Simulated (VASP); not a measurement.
# MgPb2N2 (P-3m1) in VASP: further runs, part 2 of 2

VASP 6.6.1. The steps go on from the part before.

## (3) Single point, PBE

Contents of INCAR:

```
PREC = Accurate ; ENCUT = 600
EDIFF = 1E-6 ; ISMEAR = 0
SIGMA = 0.1 ; LREAL = F
LASPH = T ; NELM = 120
ALGO = Normal ; ISIF = 2
LWAVE = F ; LCHARG = F
GGA = PE ; NELECT = 39.5
NBANDS = 28 ; GGA_COMPAT = F
```

Contents of KPOINTS:

```
Automatic mesh
0
Gamma
  3 3 1
```

Contents of POSCAR:

```
MgPb2N2
1.0
    3.3917442120      0.0000000000      0.0000000000
   -1.6958721060      2.9373366507      0.0000000000
    0.0000000000      0.0000000000      9.2349600287
Mg Pb N
1 2 2
Direct
    0.0000000000      0.0000000000      0.0000000000
    0.6666666667      0.3333333333      0.2865500000
    0.3333333333      0.6666666667      0.7134500000
    0.6666666667      0.3333333333      0.8618210000
    0.3333333333      0.6666666667      0.1381790000
```

Potentials or basis: VASP PAW PBE potentials, release 64 (Mg, Pb_d, N).

On the command line:

```sh
cat potpaw_PBE.64/Mg/POTCAR potpaw_PBE.64/Pb_d/POTCAR potpaw_PBE.64/N/POTCAR > POTCAR
mpirun -np 1 vasp_std > vasp.out
```

OUTCAR:

```text
PREC = Accurate
   ENCUT = 600
   EDIFF = 1E-6
   ISMEAR = 0
   LREAL = F
   LASPH = T
   NELM = 120
   ISIF = 2
   GGA = PE
   NELECT = 39.5

 ion  position               nearest neighbor table
   1  0.000  0.000  0.000-   4 2.34   5 2.34   5 2.34   4 2.34   4 2.34   5 2.34   2 3.29   3 3.29
                             3 3.29   2 3.29   3 3.29   2 3.29
   2  0.667  0.333  0.287-   5 2.39   5 2.39   5 2.39   1 3.29   1 3.29   1 3.29
   3  0.333  0.667  0.713-   4 2.39   4 2.39   4 2.39   1 3.29   1 3.29   1 3.29
   4  0.667  0.333  0.862-   1 2.34   1 2.34   1 2.34   3 2.39   3 2.39   3 2.39
   5  0.333  0.667  0.138-   1 2.34   1 2.34   1 2.34   2 2.39   2 2.39   2 2.39

  LATTYP: Found a hexagonal cell.
 ALAT       =     3.3917442120
 C/A-ratio  =     2.7227760855

  Lattice vectors:

 A1 = (   3.3917442120,   0.0000000000,   0.0000000000)
 A2 = (  -1.6958721060,   2.9373366507,   0.0000000000)
 A3 = (   0.0000000000,   0.0000000000,   9.2349600287)

Analysis of symmetry for initial positions (statically):
=====================================================================
 Subroutine PRICEL returns:
[... 158 lines left out ...]
 val. band max:        4.6577941361   @ k =   0.0000   0.0000   0.0000
 cond. band min:       4.9719609082   @ k =   0.0000   0.0000   0.0000
 fundamental gap:      0.3141667721
 Fermi energy:         4.9494341448

 k-point     1 :       0.0000    0.0000    0.0000
  band No.  band energies     occupation
      1     -10.8190      2.00000
      2     -10.8190      2.00000
      3     -10.8182      2.00000
      4     -10.8182      2.00000
      5     -10.7936      2.00000
      6     -10.7885      2.00000
[... 82 lines left out ...]
     27      13.4166      0.00000
     28      13.6746      0.00000

------------------------ aborting loop because EDIFF is reached ----------------------------------------

  FORCE on cell =-STRESS in cart. coord.  units (eV):
  Direction    XX          YY          ZZ          XY          YZ          ZX
  --------------------------------------------------------------------------------------
  -------------------------------------------------------------------------------------
  Total       -3.4844218     -3.4844218     -5.6323618     -0.0000000      0.0000000     -0.0000000
  in kB      -60.6777494    -60.6777494    -98.0819939     -0.0000000      0.0000000     -0.0000000
  external PRESSURE =     -73.1458309 kB  Pullay stress =       0.0000000 kB

 VOLUME and BASIS-vectors are now :
 -----------------------------------------------------------------------------
  energy-cutoff  :      600.00
  volume of cell :       92.01
      direct lattice vectors                 reciprocal lattice vectors
     3.391744212  0.000000000  0.000000000     0.294833554  0.170222232  0.000000000
    -1.695872106  2.937336651  0.000000000     0.000000000  0.340444463  0.000000000
     0.000000000  0.000000000  9.234960029     0.000000000  0.000000000  0.108284172

 POSITION                                       TOTAL-FORCE (eV/Angst)
 -----------------------------------------------------------------------------------
      0.00000      0.00000      0.00000         0.000000      0.000000      0.000000
      1.69587      0.97911      2.64628         0.000000      0.000000      0.186176
     -0.00000      1.95822      6.58868         0.000000     -0.000000     -0.186176
      1.69587      0.97911      7.95888         0.000000     -0.000000      0.297887
     -0.00000      1.95822      1.27608        -0.000000      0.000000     -0.297887
 -----------------------------------------------------------------------------------
    total drift:                                0.000000     -0.000000     -0.000000

  FREE ENERGIE OF THE ION-ELECTRON SYSTEM (eV)
  ---------------------------------------------------
  free  energy   TOTEN  =       -27.1675777464 eV

  energy  without entropy=      -27.1556574169  energy(sigma->0) =      -27.16161758
```

OSZICAR:

```text
N       E                     dE             d eps       ncg     rms          rms(c)
DAV:   1     0.448964981446E+03    0.44896E+03   -0.20394E+04   168   0.167E+03
DAV:   2     0.219239691314E+02   -0.42704E+03   -0.41151E+03   188   0.438E+02
DAV:   3    -0.294617524086E+02   -0.51386E+02   -0.50572E+02   212   0.168E+02
DAV:   4    -0.321562573964E+02   -0.26945E+01   -0.26649E+01   216   0.398E+01
DAV:   5    -0.322394829216E+02   -0.83226E-01   -0.83112E-01   208   0.748E+00    0.122E+01
DAV:   6    -0.275219312347E+02    0.47176E+01   -0.29224E+01   276   0.525E+01    0.593E+00
DAV:   7    -0.271988642282E+02    0.32307E+00   -0.60586E+00   204   0.137E+01    0.332E+00
DAV:   8    -0.271932276213E+02    0.56366E-02   -0.52623E-01   216   0.408E+00    0.190E+00
DAV:   9    -0.271683449952E+02    0.24883E-01   -0.77596E-02   208   0.211E+00    0.521E-01
DAV:  10    -0.271676990275E+02    0.64597E-03   -0.26393E-02   260   0.114E+00    0.207E-01
DAV:  11    -0.271675166546E+02    0.18237E-03   -0.30584E-03   216   0.399E-01    0.854E-02
DAV:  12    -0.271675890298E+02   -0.72375E-04   -0.27024E-04   216   0.102E-01    0.466E-02
DAV:  13    -0.271675773596E+02    0.11670E-04   -0.54742E-05   216   0.498E-02    0.184E-02
DAV:  14    -0.271675774785E+02   -0.11882E-06   -0.24101E-05   192   0.247E-02    0.327E-03
DAV:  15    -0.271675777464E+02   -0.26796E-06   -0.15061E-06   152   0.119E-02
   1 F= -.27167578E+02 E0= -.27161618E+02  d E =-.119203E-01
```

Run time: 21 s. Hardware: 1 thread of Intel Xeon (Emerald Rapids), shared host; peak memory 0.23 GiB.

Results:

```yaml
Free_energy: -27.1676 eV
Largest_force: 0.298 eV/Å
```

Forces on the atoms (eV/Å):
```
Mg   0.000  0.000  0.000
Pb   0.000  0.000  0.186
Pb   0.000  0.000 -0.186
N    0.000  0.000  0.298
N    0.000  0.000 -0.298
```

Caveat: the k points lie up to 0.71 Å⁻¹ apart; the cell carries a net charge on a neutralising background, which shifts energy and pressure; the cell is charged against a uniform background, so pressure and absolute levels hang on convention; spin-orbit coupling is left out, which moves the levels of the heavy elements.

## (4) Single point, PBE

This run uses another cell than the first one, of 16.38 Å³/atom.

Contents of INCAR:

```
PREC = Accurate
ENCUT = 600
EDIFF = 1E-6
ISMEAR = 0
SIGMA = 0.1
LREAL = False
LASPH = True
NELM = 120
ALGO = Normal
ISIF = 2
LWAVE = False
LCHARG = False
GGA = PE
NBANDS = 28
GGA_COMPAT = False
```

Contents of KPOINTS:

```
Automatic mesh
0
Gamma
  6 6 2
```

Edit POSCAR of step 3 so:

```diff
@@ -2,5 +2,5 @@
 1.0
-    3.3917442120      0.0000000000      0.0000000000
-   -1.6958721060      2.9373366507      0.0000000000
-    0.0000000000      0.0000000000      9.2349600287
+    3.2625193396      0.0000000000      0.0000000000
+   -1.6312596698      2.8254246284      0.0000000000
+    0.0000000000      0.0000000000      8.8831096364
 Mg Pb N
```

On the command line:

```sh
cat potpaw_PBE.64/Mg/POTCAR potpaw_PBE.64/Pb_d/POTCAR potpaw_PBE.64/N/POTCAR > POTCAR
mpirun -np 1 vasp_std > vasp.out
```

It used 54 s of CPU time on 1 thread of Intel Xeon 8481C (shared host).

It converged, with:

```yaml
Free_energy: -24.6874 eV
Pressure: 12.1 GPa
Largest_force: 1.327 eV/Å
Band_gap_on_the_k_mesh: 0.86 eV (least direct gap 1.08 eV)
```

Forces on the atoms (eV/Å):
```
Mg   0.000  0.000  0.000
Pb   0.000  0.000  1.327
Pb   0.000  0.000 -1.327
N    0.000  0.000  0.577
N    0.000  0.000 -0.577
```

Stress tensor (GPa, compression positive):
```
12.38  0.00  0.00
 0.00 12.38  0.00
 0.00  0.00 11.46
```

Levels at points of the mesh, in eV from the valence-band top:
| k point | band 17 | band 18 | band 19 | band 20 | band 21 | band 22 | band 23 | band 24 |
| --- | --- | --- | --- | --- | --- | --- | --- | --- |
| (0.00, 0.00, 0.00) | -1.15 | -0.76 | -0.76 | 0.00 | 1.08 | 3.15 | 8.06 | 8.66 |
| (0.50, 0.00, 0.00) | -2.35 | -2.30 | -1.81 | -1.29 | 1.09 | 1.71 | 4.54 | 5.39 |
| (0.00, 0.00, 0.50) | -1.15 | -1.15 | -0.76 | -0.76 | 2.01 | 3.08 | 7.64 | 8.49 |
| (0.50, 0.00, 0.50) | -2.51 | -2.29 | -1.83 | -1.31 | 0.86 | 2.33 | 3.87 | 6.43 |

Caveat: the cell stands under pressure; spin-orbit coupling is left out, which moves the levels of the heavy elements; forces of over 1 eV/Å act on the atoms, so gaps and moduli don't describe the material at rest.
